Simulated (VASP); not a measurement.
# NiO (Fm-3m) in VASP: single point with PBE+U

Aim: the single point of NiO with PBE+U.

Program: VASP 6.6.1. These are calculated values, not measurements. Logs are shortened: lines on timing, memory, paths and dates and some standing lists are left out, and cuts for length are marked.

## Step 1: The cell of the first run

Symmetry: Fm-3m, No. 225, cubic system. Conventional cell: a = 4.201 Å, b = 4.201 Å, c = 4.201 Å, α = 90.00°, β = 90.00°, γ = 90.00°. Within 2.8 Å of Ni (site symmetry m-3m) lie 6 O at 2.10 Å. O (site symmetry m-3m) has 6 Ni at 2.10 Å within 2.8 Å.

## Step 2: Single point, PBE+U, collinear spin, ferromagnetic start

INCAR reads:

```
PREC     = Accurate       # precision mode
ENCUT    = 700            # plane-wave cutoff, eV
EDIFF    = 1E-6           # SCF threshold, eV
ISMEAR   = -1             # smearing method
SIGMA    = 0.03           # smearing width, eV
LREAL    = False          # projectors in reciprocal space
LASPH    = True           # aspherical terms in the spheres
NELM     = 200            # most SCF steps
ALGO     = Normal         # electronic algorithm
ISIF     = 2              # what is computed and relaxed
LWAVE    = False          # write WAVECAR
LCHARG   = False          # write CHGCAR
ISPIN    = 2              # spin polarisation
MAGMOM   = 4 0            # initial moments
LORBIT   = 11             # projections on sites
NUPDOWN  = 4.0            # fixed moment
LMAXMIX  = 4              # l up to which the mixer works
LDAU     = True           # DFT+U
LDAUTYPE = 2            
LDAUL    = 2 -1           # shell
LDAUU    = 6.2 0          # U, eV
LDAUJ    = 0 0          
LDAUPRINT= 1            
GGA      = PE             # functional
NBANDS   = 23             # bands
GGA_COMPAT= False
```

KPOINTS reads:

```
Automatic mesh
0
Gamma
  8 8 8
```

POSCAR reads:

```
NiO
1.0
    0.0000000000      2.1004800000      2.1004800000
    2.1004800000      0.0000000000      2.1004800000
    2.1004800000      2.1004800000      0.0000000000
Ni O
1 1
Direct
    0.0000000000      0.0000000000      0.0000000000
    0.5000000000      0.5000000000      0.5000000000
```

Potentials or basis: VASP PAW PBE potentials, release 64 (Ni_sv_GW, O).

The run is started by

```bash
cat potpaw_PBE.64/Ni_sv_GW/POTCAR potpaw_PBE.64/O/POTCAR > POTCAR
mpirun -np 1 vasp_std > vasp.out
```

OUTCAR:

```text
PREC = Accurate
   ENCUT = 700
   EDIFF = 1E-6
   ISMEAR = -1
   LREAL = False
   LASPH = True
   NELM = 200
   ISIF = 2
   ISPIN = 2
   LORBIT = 11
   NUPDOWN = 4.0
   GGA = PE

 ion  position               nearest neighbor table
   1  0.000  0.000  0.000-   2 2.10   2 2.10   2 2.10   2 2.10   2 2.10   2 2.10
   2  0.500  0.500  0.500-   1 2.10   1 2.10   1 2.10   1 2.10   1 2.10   1 2.10

  LATTYP: Found a face centered cubic cell.
 ALAT       =     4.2009600000

  Lattice vectors:

 A1 = (   0.0000000000,   2.1004800000,   2.1004800000)
 A2 = (   2.1004800000,   0.0000000000,   2.1004800000)
 A3 = (   2.1004800000,   2.1004800000,   0.0000000000)

Analysis of symmetry for initial positions (statically):
=====================================================================
 Subroutine PRICEL returns:
 Original cell was already a primitive cell.

 Routine SETGRP: Setting up the symmetry group for a
 face centered cubic supercell.

 Subroutine GETGRP returns: Found 48 space group operations
 (whereof 48 operations were pure point group operations)
 out of a pool of 48 trial point group operations.

The static configuration has the point symmetry O_h .

Analysis of symmetry for dynamics (positions and initial velocities):
=====================================================================
 Subroutine PRICEL returns:
 Original cell was already a primitive cell.

 Routine SETGRP: Setting up the symmetry group for a
 face centered cubic supercell.

 Subroutine GETGRP returns: Found 48 space group operations
 (whereof 48 operations were pure point group operations)
 out of a pool of 48 trial point group operations.

The dynamic configuration has the point symmetry O_h .

Analysis of structural, dynamic, and magnetic symmetry:
=====================================================================
 Subroutine PRICEL returns:
[... 175 lines left out ...]
  o =  0.8291  v =  0.0000  0.0000  0.0000  0.0000  0.0000  0.0000  0.2357 -0.0000 -0.9718  0.0000      0.0000  0.0000  0.0000  0.0000  0.0000  0.0000  0.0000  0.0000  0.0000  0.0000
  o =  0.8291  v =  0.0000  0.0000  0.0000  0.0000  0.0000  1.0000  0.0000  0.0000  0.0000  0.0000      0.0000  0.0000  0.0000  0.0000  0.0000  0.0000  0.0000  0.0000  0.0000  0.0000
  o =  0.8291  v =  0.0000  0.0000  0.0000  0.0000  0.0000  0.0000  0.9718 -0.0000  0.2357  0.0000      0.0000  0.0000  0.0000  0.0000  0.0000  0.0000  0.0000  0.0000  0.0000  0.0000
  o =  0.9447  v =  1.0000  0.0000  0.0000  0.0000  0.0000  0.0000  0.0000  0.0000  0.0000  0.0000      0.0000  0.0000  0.0000  0.0000  0.0000  0.0000  0.0000  0.0000  0.0000  0.0000
  o =  0.9447  v =  0.0000 -0.8094 -0.0000 -0.5872  0.0000  0.0000  0.0000  0.0000  0.0000  0.0000      0.0000  0.0000  0.0000  0.0000  0.0000  0.0000  0.0000  0.0000  0.0000  0.0000
  o =  0.9447  v =  0.0000  0.5872  0.0000 -0.8094 -0.0000  0.0000  0.0000  0.0000  0.0000  0.0000      0.0000  0.0000  0.0000  0.0000  0.0000  0.0000  0.0000  0.0000  0.0000  0.0000
  o =  0.9744  v =  0.0000  0.0000 -0.9555 -0.0000 -0.2949  0.0000  0.0000  0.0000  0.0000  0.0000      0.0000  0.0000  0.0000  0.0000  0.0000  0.0000  0.0000  0.0000  0.0000  0.0000
  o =  0.9744  v =  0.0000  0.0000 -0.2949 -0.0000  0.9555  0.0000  0.0000  0.0000  0.0000  0.0000      0.0000  0.0000  0.0000  0.0000  0.0000  0.0000  0.0000  0.0000  0.0000  0.0000

 number of electron      23.9999993 magnetization       4.0000000

 Free energy of the ion-electron system (eV)
  ---------------------------------------------------
  ext. energy  EPLUGINS =         0.00000000
  ---------------------------------------------------
  free energy    TOTEN  =        -1.76264245 eV

  energy without entropy =       -1.75745853  energy(sigma->0) =       -1.76005049

 E-fermi :   3.8895     XC(G=0): -13.1108

 val. band max:       14.2053604689   @ k =  -0.2500   0.3750   0.1250
 cond. band min:       3.8945012252   @ k =   0.5000   0.0000   0.0000
 fundamental gap:    -10.3108592437
 Fermi energy:        14.4974401907

 spin component 1

 k-point     1 :       0.0000    0.0000    0.0000
  band No.  band energies     occupation
      1     -99.6737      1.00000
      2     -59.9842      1.00000
      3     -59.9842      1.00000
      4     -59.9842      1.00000
      5     -14.2784      1.00000
      6      -0.9438      1.00000
[... 1241 lines left out ...]
     22      37.7727      0.00000
     23      38.6297      0.00000

 [... further k-points ...]

------------------------ aborting loop because EDIFF is reached ----------------------------------------

  FORCE on cell =-STRESS in cart. coord.  units (eV):
  Direction    XX          YY          ZZ          XY          YZ          ZX
  --------------------------------------------------------------------------------------
  -------------------------------------------------------------------------------------
  Total        8.8717311      8.8717311      8.8717311     -0.0000000     -0.0000000      0.0000000
  in kB      766.8904061    766.8904061    766.8904061     -0.0000000     -0.0000000      0.0000000
  external PRESSURE =     766.8904061 kB  Pullay stress =       0.0000000 kB

 VOLUME and BASIS-vectors are now :
 -----------------------------------------------------------------------------
  energy-cutoff  :      700.00
  volume of cell :       18.53
      direct lattice vectors                 reciprocal lattice vectors
     0.000000000  2.100480000  2.100480000    -0.238040829  0.238040829  0.238040829
     2.100480000  0.000000000  2.100480000     0.238040829 -0.238040829  0.238040829
     2.100480000  2.100480000  0.000000000     0.238040829  0.238040829 -0.238040829

 POSITION                                       TOTAL-FORCE (eV/Angst)
 -----------------------------------------------------------------------------------
      0.00000      0.00000      0.00000         0.000000      0.000000      0.000000
      2.10048      2.10048      2.10048        -0.000000     -0.000000     -0.000000
 -----------------------------------------------------------------------------------
    total drift:                               -0.000000      0.000000      0.000000

  FREE ENERGIE OF THE ION-ELECTRON SYSTEM (eV)
  ---------------------------------------------------
  free  energy   TOTEN  =        -1.7626424530 eV

  energy  without entropy=       -1.7574585267  energy(sigma->0) =       -1.76005049

 total charge

# of ion       s       p       d       f       tot
--------------------------------------------------
    1        2.342   6.282   7.437   0.009  16.071
    2        1.629   3.287   0.000   0.000   4.916
--------------------------------------------------
tot          3.971   9.570   7.437   0.009  20.987

 magnetization (x)

# of ion       s       p       d       f       tot
--------------------------------------------------
    1        0.204   0.120   2.102   0.004   2.430
    2        0.107   0.872   0.000   0.000   0.978
--------------------------------------------------
tot          0.310   0.992   2.102   0.004   3.409
```

stdout:

```text
POSCAR found type information on POSCAR NiO
 POSCAR found :  2 types and       2 ions
 scaLAPACK will be used
 LDA part: xc-table for (Slater+PW92), standard interpolation
 POSCAR, INCAR and KPOINTS ok, starting setup
 FFT: planning ... GRIDC
 FFT: planning ... GRID_SOFT
 FFT: planning ... GRID
 WAVECAR not read
 entering main loop
```

Wall time 2.1 min (1 thread of AMD EPYC 7R43 (Zen 3), shared host); peak memory 0.17 GiB.

Results:

```
Free energy                                           : -1.7626 eV
Pressure                                              : 76.7 GPa
Net moment                                            : 4.00 μB per cell
Site moments                                          : Ni +2.43; O +0.98 μB
Valence electrons inside the program's atomic spheres : Ni 16.07; O 4.92
```

Eigenvalues of the final occupation matrices:
| site | spin | trace | eigenvalues |
| --- | --- | --- | --- |
| site 1 d | 1 | 4.78 | 0.94 0.94 0.94 0.97 0.97 |
| site 1 d | 2 | 2.68 | 0.09 0.09 0.83 0.83 0.83 |

Caveat: the cell stands under pressure; the total moment is fixed, so each spin has its own Fermi level and the state may be an excited one; a cell with one magnetic atom can't hold antiferromagnetic order, which such compounds often take. The state reached can hang on the start; a lower one may exist.
